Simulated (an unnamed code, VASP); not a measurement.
**Ga2O3: VASP beside the unnamed code**

```xyz
5
Lattice="3.0396 1.7549 4.1126 -3.0396 1.7549 4.1126 0.0000 -3.5098 4.1126" Properties=species:S:1:pos:R:3 pbc="T T T"
Ga    0.0000    0.0000    4.0832
Ga    0.0000    0.0000    8.2546
O     0.0000    1.7549    4.1126
O    -1.5198   -0.8775    4.1126
O     1.5198   -0.8775    4.1126
```

Alike in both runs: functional PBE; k mesh 6 × 6 × 6; occupations gaussian, width 0.02 eV; no spin polarisation.

The unnamed code relaxed the structure, and its values are those at the end. VASP's run is a single point on that final structure, the one shown.

|  | VASP | unnamed code |
| --- | --- | --- |
| version | VASP 6.6.1 | unnamed code |
| potentials or method | VASP PAW PBE potentials, release 64 (Ga_d, O) | scalar-relativistic, plane waves, PAW |
| plane-wave cutoff (eV) | 520 | 420 |
| valence electrons in the cell | 44 | 44 |

```csv
,VASP,unnamed code,unnamed code less VASP
gap on the k mesh at the Fermi level (eV),2.00,2.01,+0.013
least direct gap on the mesh (eV),2.01,2.02,+0.012
pressure (GPa),-0.1,0.0,+0.11
```

The functional is the same, so the differences come from potentials, cutoffs and numerics. The unnamed code's warnings: xc potential rough in thin density.

Time and hardware:

|  | VASP | unnamed code |
| --- | --- | --- |
| wall time | not given | 159 s |
| run on | 1 core | 1 thread |
| processor | Intel Xeon 8259CL | Intel Xeon Platinum 8259CL (Skylake/Cascade Lake) |
| launch command | `mpirun -np 1 vasp_std > vasp.out` | `dft run input.yaml --threads 1 --pin off --max-ram 2560MiB --backend cpu --events-out ev --progress --plain --runs-dir out` |

Each run was timed once on a host shared with other jobs, which can slow it. The unnamed code's time covers its whole relaxation, of 23 steps. The unnamed code was a development build.
